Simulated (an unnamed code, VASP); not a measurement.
**Al in VASP and in the unnamed code**

INCAR

```
ALGO = Normal ; EDIFF = 1E-7
ENCUT = 520 ; GGA = CA
ISIF = 2 ; ISMEAR = -1
LASPH = T ; LCHARG = F
LREAL = F ; LWAVE = F
NBANDS = 8 ; NELM = 80
PREC = Accurate ; SIGMA = 0.1
```

Contents of KPOINTS:

```
k-points
0
Gamma
  14 14 14
```

The input POSCAR:

```
Al
1.0
    0.0000000000      1.9916090303      1.9916090303
    1.9916090303      0.0000000000      1.9916090303
    1.9916090303      1.9916090303      0.0000000000
Al
1
Direct
    0.0000000000      0.0000000000      0.0000000000
```

Input for the unnamed code:

```yaml
crystal:
  lattice:
    - [0.0, 1.9916090303, 1.9916090303]
    - [1.9916090303, 0.0, 1.9916090303]
    - [1.9916090303, 1.9916090303, 0.0]
  atoms:
    - { symbol: Al, position: [0.0, 0.0, 0.0] }
hamiltonian:
  xc: lda
  pseudopotentials:
    kind: paw
    paw:
      Al: "pseudopotentials/Al.paw"
basis:
  ecutwfc: 420
  fft_grid_basis: typed
kpoints:
  mp_grid: { grid: [14, 14, 14], shift: [0, 0, 0] }
magnetization:
  spin_polarized: false
scf:
  occupations: { method: fermi_dirac, width: 0.1 }
  lower_state_search: "off"
output:
  stress: true
  write_density: true
  write_potential: true
  elf: true
  volumetric_format: npy
```

Alike in both runs: task single point; functional LDA; k mesh 14 × 14 × 14; occupations fermi-dirac, width 0.1 eV; no spin polarisation.

|  | VASP | unnamed code |
| --- | --- | --- |
| version | VASP 6.6.1 | unnamed code |
| potentials or method | VASP PAW LDA potentials, release 64 (Al), cutoff 520 eV | plane waves (420 eV) with PAW, scalar-relativistic |
| valence electrons in the cell | 3 | 3 |

```csv
,VASP,unnamed code,unnamed code less VASP
pressure (GPa),0.0,-0.1,-0.07
```

LDA's correlation is that of Perdew and Zunger in VASP and of Perdew and Wang (1992) in the unnamed code.

How long it took:

- unnamed code: 0.66 s of wall time on 2 threads of an Arm Neoverse V1, started by `dft run input.yaml --threads 2 --pin off --max-ram 5120MiB --backend cpu --events-out ev --progress --plain --runs-dir out`.

Each time is that of a single run on a host shared with other jobs, which can slow it. A time includes anything else that the run computed. The unnamed code was a development build.
